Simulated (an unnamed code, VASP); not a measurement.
## Al8B4P9N3 in VASP and in the unnamed code

```
CELL_PARAMETERS angstrom
-5.09276 -4.86089 0.11653
-0.04396 4.78645 4.94914
-4.85624 4.73899 -4.85885
ATOMIC_POSITIONS crystal
B 0.56085 0.04284 0.00573
B 0.66362 0.32580 0.36089
B 0.52024 0.49838 0.01374
B 0.88633 0.40116 0.01338
N 0.80751 0.17845 0.93466
N 0.66320 0.33020 0.55412
N 0.00308 0.00390 0.22691
Al 0.98865 0.01843 0.99974
Al 0.80033 0.19443 0.69585
Al 0.37777 0.19041 0.64575
Al 0.14907 0.29427 0.31895
Al 0.81411 0.62067 0.64226
Al 0.33530 0.67681 0.68949
Al 0.71779 0.85819 0.31643
Al 0.15629 0.84241 0.27863
P 0.37756 0.18827 0.92642
P 0.14514 0.32776 0.59782
P 0.51979 0.48473 0.25389
P 0.94737 0.46265 0.23939
P 0.38233 0.70181 0.96717
P 0.81753 0.62049 0.92323
P 0.67486 0.85014 0.59092
P 0.16326 0.83605 0.55799
P 0.52997 0.04075 0.24168
```

Alike in both runs: functional PBEsol; k mesh 4 × 4 × 3; occupations gaussian, width 0.1 eV; no spin polarisation.

The unnamed code relaxed the structure, and its values are those at the end. VASP's run is a single point on that final structure, the one shown.

```csv
,VASP,unnamed code
version,VASP 6.6.1,unnamed code
potentials or method,"VASP PAW PBE potentials, release 64 (B, N, Al, P)","scalar-relativistic, plane waves, PAW"
plane-wave cutoff (eV),520,420
valence electrons in the cell,96,96
```

```csv
,VASP,unnamed code,unnamed code less VASP
gap on the k mesh at the Fermi level (eV),0.39,0.39,+0.001
least direct gap on the mesh (eV),0.41,0.42,+0.002
pressure (GPa),0.1,0.0,-0.05
rms of the force components (eV/Å),0.008,0.004,-0.0038
```

VASP's potentials were made for PBE, not for PBEsol. The functional is the same, so the differences come from potentials, cutoffs and numerics.

Time and hardware:

- unnamed code: 82 s of wall time on 4 threads of an Intel Xeon Platinum 8488C (Sapphire Rapids), started by `dft run input.yaml --threads 4 --pin off --max-ram 9216MiB --backend cpu --events-out ev --progress --plain --runs-dir out`.

Each time is that of a single run on a host shared with other jobs, which can slow it. The unnamed code's time covers its whole relaxation, of 6 steps. The unnamed code was a development build.
